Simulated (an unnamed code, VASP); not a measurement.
# Two plane-wave programs on Sn3O4

```xyz
14
Lattice="7.1277 0.0000 0.0073 0.0000 5.8077 0.0000 -0.0062 0.0000 6.0709" Properties=species:S:1:pos:R:3 pbc="T T T"
Sn    5.6963    2.9039    1.5236
Sn    1.4283    2.9039    1.5192
Sn    1.4252    2.9039    4.5547
Sn    5.6931    2.9039    4.5591
Sn    3.5639    0.0000    0.0037
Sn    3.5607    0.0000    3.0391
O     5.1313    1.5838    6.0762
O     1.9870    1.5838    3.0375
O     1.9902    4.2239    0.0020
O     5.1344    4.2239    3.0407
O     1.9897    1.5835    0.0020
O     5.1349    1.5835    3.0407
O     5.1318    4.2242    6.0762
O     1.9866    4.2242    3.0375
```

Alike in both runs: functional PBE; dispersion D3(BJ); k mesh 6 × 6 × 6; occupations gaussian, width 0.1 eV; no spin polarisation.

The unnamed code relaxed the structure, and its values are those at the end. VASP's run is a single point on that final structure, the one shown.

|  | VASP | unnamed code |
| --- | --- | --- |
| version | VASP 6.6.1 | unnamed code |
| potentials or method | VASP PAW PBE potentials, release 64 (Sn_d, O) | scalar-relativistic, plane waves, PAW |
| plane-wave cutoff (eV) | 600 | 420 |
| valence electrons in the cell | 132 | 132 |

```csv
,VASP,unnamed code,unnamed code less VASP
gap on the k mesh at the Fermi level (eV),none,none,-
pressure (GPa),0.2,0.0,-0.22
rms of the force components (eV/Å),0.029,0.000,-0.0292
```

A gap of «none» marks a metal or a gap that the smearing closes.

Run times:

|  | unnamed code | VASP |
| --- | --- | --- |
| wall time | 5.6 min | not given |
| run on | 4 threads | 4 cores (one MPI rank each) |
| processor | Arm Neoverse V1 | Intel Xeon 6975P-C (Granite Rapids) |
| launch command | `dft run input.yaml --threads 4 --pin off --max-ram 10240MiB --backend cpu --events-out ev --progress --plain --runs-dir out` | `mpirun -np 4 vasp_std > vasp.out` |

Each run was timed once on a shared host, so it is rough. The unnamed code's time covers its whole relaxation, of 9 steps. The unnamed code was a development build.
